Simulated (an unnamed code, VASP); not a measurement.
# PtSe: VASP beside the unnamed code

Contents of POSCAR:

```
PtSe
1.0
    0.0000000000      2.7984111300      2.7984111300
    2.7984111300      0.0000000000      2.7984111300
    2.7984111300      2.7984111300      0.0000000000
Pt Se
1 1
Direct
    0.5000000000      0.5000000000      0.5000000000
    0.0000000000      0.0000000000      0.0000000000
```

The input INCAR.step1:

```
ALGO = Normal
EDIFF = 1E-5
ENCUT = 600
GGA = PE
ISMEAR = -1
LASPH = T
LCHARG = F
LREAL = F
LWAVE = T
NBANDS = 15
NELM = 100
PREC = Accurate
SIGMA = 0.05
```

File INCAR.step2:

```
AEXX = 0.25
ALGO = Normal
EDIFF = 1E-6
EDIFFG = -0.01
ENCUT = 600
GGA = PE
HFSCREEN = 0.3
IBRION = 2
ISIF = 3
ISMEAR = -1
ISTART = 1
LASPH = T
LCHARG = F
LHFCALC = T
LREAL = F
LWAVE = F
NELM = 100
NSW = 60
PREC = Accurate
PRECFOCK = Normal
SIGMA = 0.05
```

File KPOINTS:

```
k-points
0
Gamma
  4 4 4
```

The input input.yaml:

```yaml
crystal:
  lattice:
    - [0.0, 2.79841113, 2.79841113]
    - [2.79841113, 0.0, 2.79841113]
    - [2.79841113, 2.79841113, 0.0]
  atoms:
    - { symbol: Pt, position: [0.5, 0.5, 0.5] }
    - { symbol: Se, position: [0.0, 0.0, 0.0] }
hamiltonian:
  xc: { exchange: pbe, correlation: pbe, exx: { coeff: 0.25, omega: 0.3 } }
  pseudopotentials: { kind: paw }
kpoints:
  mp_grid: { grid: [4, 4, 4] }
scf:
  occupations: { method: fermi_dirac, width: 0.05 }
output:
  forces: true
  stress: true
  eigenvalues: true
relax:
  f_tol: 0.01
  max_steps: 40
  cell: { stress_tol: 0.05 }
```

Alike in both runs: task relaxation of cell and atoms; functional PBE-based screened hybrid with a share of 0.25 of exact exchange and HFSCREEN = 0.3; k mesh 4 × 4 × 4; occupations fermi-dirac, width 0.05 eV; no spin polarisation.

|  | VASP | unnamed code |
| --- | --- | --- |
| version | VASP 6.6.1 | unnamed code |
| potentials or method | VASP PAW PBE potentials, release 64 (Pt, Se) | unnamed-code PAW |
| plane-wave cutoff (eV) | 600 | 420 |
| valence electrons in the cell | 16 | 34 |

```csv
,VASP,unnamed code,unnamed code less VASP
"gap on the k mesh at the Fermi level, each at its own relaxed structure (eV)",none,none,-
relaxed volume (Å³/atom),18.01,18.02,+0.010
relaxed length of the cell vector where the two differ most in proportion (Å),3.707,3.708,+0.0007
```

VASP's potentials were made for PBE, not for PBE-based screened hybrid. A gap of «none» marks a metal or a gap that the smearing closes. VASP's potentials hold 16 valence electrons a cell and the unnamed code's 34, so a difference there can come from the potentials and not from the codes.

The k mesh is coarse, so the values compare programs but aren't converged. Neither program's run includes spin-orbit coupling. Noted on VASP's run: the volume moved by over 15 %. Noted on the unnamed code's run: the volume moved by over 15 %; the plane-wave basis is chosen anew once the cell has moved, so the energies of steps on either side of that aren't comparable.

Run times:

|  | VASP | unnamed code |
| --- | --- | --- |
| wall time | not given | 55 s |
| run on | 1 core | 2 threads |
| processor | Intel Xeon 6975P-C (Granite Rapids) | AMD EPYC 7R13 (Zen 3) |
| GPUs | none | 1 NVIDIA H100 GPU |
| launch command | `mpirun -np 1 vasp_std > vasp.out` | not recorded |

Each time is that of a single run on a shared host, so it is rough. The unnamed code's time covers its whole relaxation, of 6 steps. The unnamed code was a development build. These times show the scale of the cost.
